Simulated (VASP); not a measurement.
Write the native input for VASP 6.6.1 that does the following.

```yaml
Task: single point
Functional: LDA
Potentials_or_basis: VASP PAW LDA potentials, release 64 (Si, C)
Cutoff: 600 eV
k_mesh: 10 × 10 × 10
Occupations: gaussian, width 0.01 eV
Spin: no spin polarisation
Dipole_correction: no
Further_INCAR_settings: ALGO = Normal; EDIFF = 1e-06; NBANDS = 11
```

The structure of SiC lies in POSCAR:

```
SiC
1.0
    0.0000000000      2.1645570201      2.1645570201
    2.1645570201      0.0000000000      2.1645570201
    2.1645570201      2.1645570201      0.0000000000
Si C
1 1
Direct
    0.7500000000      0.7500000000      0.7500000000
    0.0000000000      0.0000000000      0.0000000000
```

These files were run (other wordings do the same):

INCAR

```
SYSTEM = SiC
  PREC = Accurate
  ENCUT = 600
  EDIFF = 1E-6
  ISMEAR = 0
  SIGMA = 0.01
  LREAL = .False.
  LASPH = .True.
  NELM = 120
  ALGO = Normal
  ISIF = 2
  LWAVE = .False.
  LCHARG = .False.
  NBANDS = 11
  GGA_COMPAT = .False.
```

KPOINTS

```
regular mesh
0
Gamma
  10 10 10
  0 0 0
```

Potentials or basis: VASP PAW LDA potentials, release 64 (Si, C).

The run is started by

```console
$ cat potpaw_LDA.64/Si/POTCAR potpaw_LDA.64/C/POTCAR > POTCAR
$ mpirun -np 1 vasp_std > vasp.out
```

Results of the run:

The pressure is 0.2 GPa. The band gap on the k mesh is 1.29 eV (least direct gap 4.52 eV).

It took 4.9 s on 1 thread of Intel(R) Xeon(R) Processor (Emerald Rapids) (shared host), peak memory 0.13 GiB.
